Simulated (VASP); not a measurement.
Set up this calculation in VASP 6.6.1, as the native input.

```yaml
Task: single point
Functional: PBE
Potentials_or_basis: VASP PAW PBE potentials, release 64 (Se, Sn_d)
Cutoff: 520 eV
k_mesh: 9 × 9 × 1
Occupations: methfessel-paxton, width 0.2 eV
Spin: no spin polarisation
Dipole_correction: yes
Further_INCAR_settings: ALGO = Normal; EDIFF = 1e-07; NBANDS = 53
```

The structure of Sn4Se5 lies in POSCAR:

```
Sn4Se5
1.0
    4.2862138071      0.0000000000      0.0000000000
   -2.1431069035      3.7119700430      0.0000000000
    0.0000000000      0.0000000000     28.9987156744
Se Sn
5 4
Direct
    0.3333333333      0.6666666667      0.2586321437
    0.0000000000      0.0000000000      0.3793160719
    0.6666666667      0.3333333333      0.5000000000
    0.3333333333      0.6666666667      0.6206839281
    0.0000000000      0.0000000000      0.7413678563
    0.6666666667      0.3333333333      0.3189741078
    0.3333333333      0.6666666667      0.4396580359
    0.0000000000      0.0000000000      0.5603419641
    0.6666666667      0.3333333333      0.6810258922
```

The input as run:

INCAR

```
PREC = Accurate
ENCUT = 520
EDIFF = 1E-7
ISMEAR = 1
SIGMA = 0.2
LREAL = F
LASPH = T
NELM = 80
ALGO = Normal
ISIF = 2
LWAVE = F
LCHARG = F
LDIPOL = T
IDIPOL = 3
DIPOL = 0.5 0.5 0.500
GGA = PE
NBANDS = 53
```

KPOINTS

```
regular mesh
0
Gamma
  9 9 1
```

Potentials or basis: VASP PAW PBE potentials, release 64 (Se, Sn_d).

Run with:

```console
$ cat potpaw_PBE.64/Se/POTCAR potpaw_PBE.64/Sn_d/POTCAR > POTCAR
$ mpirun -np 1 vasp_std > vasp.out
```

It gave:

```yaml
Largest_force: 1.875 eV/Å
Band_gap_on_the_k_mesh: zero (bands 43 and 44 overlap by 0.09 eV)
```

Caveat: spin-orbit coupling is left out, which moves the levels of the heavy elements.

It took 18 min on 1 thread of Intel Xeon 8259CL (shared host), peak memory 0.62 GiB.
